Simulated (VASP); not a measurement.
Set up this calculation in VASP 6.6.1, as the native input.

```
Task                   : single point
Functional             : PBEsol
Potentials or basis    : VASP PAW PBE potentials, release 64 (Al, Ni)
Cutoff                 : 520 eV
k mesh                 : 12 × 12 × 8
Occupations            : gaussian, width 0.15 eV
Spin                   : no spin polarisation
Dipole correction      : no
Further INCAR settings : ALGO = Fast; EDIFF = 1e-07; NBANDS = 22
```

The structure of Al3Ni2 lies in POSCAR:

```
Al3Ni2
1.0
    4.0031396382      0.0000000000      0.0000000000
   -2.0015698191      3.4668206216      0.0000000000
    0.0000000000      0.0000000000      4.8594646073
Al Ni
3 2
Direct
    0.0000000000      0.0000000000      0.0000000000
    0.3333333333      0.6666666667      0.6477829059
    0.6666666667      0.3333333333      0.3522170941
    0.3333333333      0.6666666667      0.1455709067
    0.6666666667      0.3333333333      0.8544290933
```

These files were run (other wordings do the same):

INCAR

```
PREC = Accurate ; ENCUT = 520
EDIFF = 1E-7 ; ISMEAR = 0
SIGMA = 0.15 ; LREAL = False
LASPH = True ; NELM = 100
ALGO = Fast ; ISIF = 2
LWAVE = False ; LCHARG = False
GGA = PS ; NBANDS = 22
```

KPOINTS

```
Automatic mesh
0
Gamma
  12 12 8
```

Potentials or basis: VASP PAW PBE potentials, release 64 (Al, Ni).

Command:

```console
$ cat potpaw_PBE.64/Al/POTCAR potpaw_PBE.64/Ni/POTCAR > POTCAR
$ mpirun -np 1 vasp_std > vasp.out
```

It gave:

```json
{
  "Pressure": "0.1 GPa",
  "Largest force": "0.013 eV/Å",
  "Band gap on the k mesh": "zero (an odd number of electrons rules out a gap without spin polarisation)"
}
```

Caveat: the PAW data sets were made with another functional, which shifts forces and pressure a little.

Wall time 120 s on 1 thread of AMD EPYC 9R45 96-Core Processor (Zen 5), on a shared host, peak memory 0.27 GiB.
